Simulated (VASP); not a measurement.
Set up this calculation in VASP 6.6.1, as the native input.

* Task: single point
* Functional: PBE
* Potentials or basis: VASP PAW PBE potentials, release 64 (Na_pv, Zr_sv)
* Cutoff: 520 eV
* k mesh: 6 × 6 × 4
* Occupations: gaussian, width 0.1 eV
* Spin: no spin polarisation
* Dipole correction: no
* Further INCAR settings: ALGO = Fast; EDIFF = 1e-06; NBANDS = 53

The structure of NaZr3 lies in POSCAR:

```
NaZr3
1.0
    5.8741110824      0.0000000000      0.0000000000
   -2.9370555412      5.0871294220      0.0000000000
    0.0000000000      0.0000000000      4.7148804738
Na Zr
2 6
Direct
    0.3333333333      0.6666666667      0.2500000000
    0.6666666667      0.3333333333      0.7500000000
    0.8330000000      0.6660000000      0.2500000000
    0.1670000000      0.8330000000      0.7500000000
    0.3340000000      0.1670000000      0.2500000000
    0.1670000000      0.3340000000      0.7500000000
    0.8330000000      0.1670000000      0.2500000000
    0.6660000000      0.8330000000      0.7500000000
```

These files were run (other wordings do the same):

INCAR

```
  ALGO = Fast
  EDIFF = 1E-6
  ENCUT = 520
  GGA = PE
  ISIF = 2
  ISMEAR = 0
  LASPH = True
  LCHARG = False
  LREAL = False
  LWAVE = False
  NBANDS = 53
  NELM = 80
  PREC = Accurate
  SIGMA = 0.1
```

KPOINTS

```
k-points
0
Gamma
  6 6 4
```

Potentials or basis: VASP PAW PBE potentials, release 64 (Na_pv, Zr_sv).

Command:

```sh
$ cat potpaw_PBE.64/Na_pv/POTCAR potpaw_PBE.64/Zr_sv/POTCAR > POTCAR
$ mpirun -np 1 vasp_std > vasp.out
```

It gave:

- Pressure: 30.8 GPa
- Largest force: 0.127 eV/Å
- Band gap on the k mesh: zero (bands 43 and 44 overlap by 1.17 eV)

Caveat: the cell stands under pressure.

It took 9.5 min on 1 thread of AMD EPYC 9R45 96-Core Processor (Zen 5), with other jobs on the host, peak memory 0.31 GiB.
